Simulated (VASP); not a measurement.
Set up this calculation in VASP 6.6.1, as the native input.

```yaml
Task: single point
Functional: PBEsol
Potentials_or_basis: VASP PAW PBE potentials, release 64 (Co, Pt, O)
Cutoff: 520 eV
k_mesh: 12 × 12 × 2
Occupations: gaussian, width 0.1 eV
Spin: no spin polarisation
Dipole_correction: no
Further_INCAR_settings: ALGO = Fast; EDIFF = 1e-07; NBANDS = 58
```

The structure of CoPtO2 lies in POSCAR:

```
CoPtO2
1.0
    2.8101831228      0.0000000000      0.0000000000
   -1.4050915614      2.4336899736      0.0000000000
    1.0617971704      0.0000000000     17.6966195064
Co Pt O
3 3 6
Direct
    0.6666666667      0.3333333333      0.8333333333
    0.3333333333      0.6666666667      0.1666666667
    0.0000000000      0.0000000000      0.5000000000
    0.0000000000      0.0000000000      0.0000000000
    0.6666666667      0.3333333333      0.3333333333
    0.3333333333      0.6666666667      0.6666666667
   -0.0144507882     -0.0001316375      0.8877993232
    0.3477841215      0.6667983042      0.7788673434
    0.6522158785      0.3332016958      0.2211326566
    0.0144507882      0.0001316375      0.1122006768
    0.3188825451      0.6665350292      0.5544659899
    0.6811174549      0.3334649708      0.4455340101
```

This cell differs from its parent crystal: shear of c along a, cell held: +6.0 %, then relaxed in part.

The input as run:

INCAR

```
SYSTEM = CoPtO2
  PREC = Accurate
  ENCUT = 520
  EDIFF = 1E-7
  ISMEAR = 0
  SIGMA = 0.1
  LREAL = .FALSE.
  LASPH = .TRUE.
  NELM = 100
  ALGO = Fast
  ISIF = 2
  LWAVE = .FALSE.
  LCHARG = .FALSE.
  GGA = PS
  NBANDS = 58
```

KPOINTS

```
regular mesh
0
G
  12 12 2
  0 0 0
```

Potentials or basis: VASP PAW PBE potentials, release 64 (Co, Pt, O).

The run is started by

```sh
$ cat potpaw_PBE.64/Co/POTCAR potpaw_PBE.64/Pt/POTCAR potpaw_PBE.64/O/POTCAR > POTCAR
$ mpirun -np 1 vasp_std > vasp.out
```

Results of the run:

```
Pressure               : 0.1 GPa
Largest force          : 0.011 eV/Å
Band gap on the k mesh : zero (an odd number of electrons rules out a gap without spin polarisation)
```

Caveat: the cell differs from its parent crystal (shear of c along a, cell held: +6.0 %, then relaxed in part); the PAW data sets were made with another functional, which shifts forces and pressure a little; spin-orbit coupling is left out, which moves the levels of the heavy elements; an odd number of electrons without spin polarisation forces a metal; a magnetic or distorted state may lie lower; the run has no spin polarisation; semilocal functionals often make such compounds metallic where correlation or magnetic order opens a gap, which also shifts bond lengths.

Run time: 70 min on 1 thread of Oxide Virtual Turin-like Processor, with other jobs on the host, peak memory 0.83 GiB.
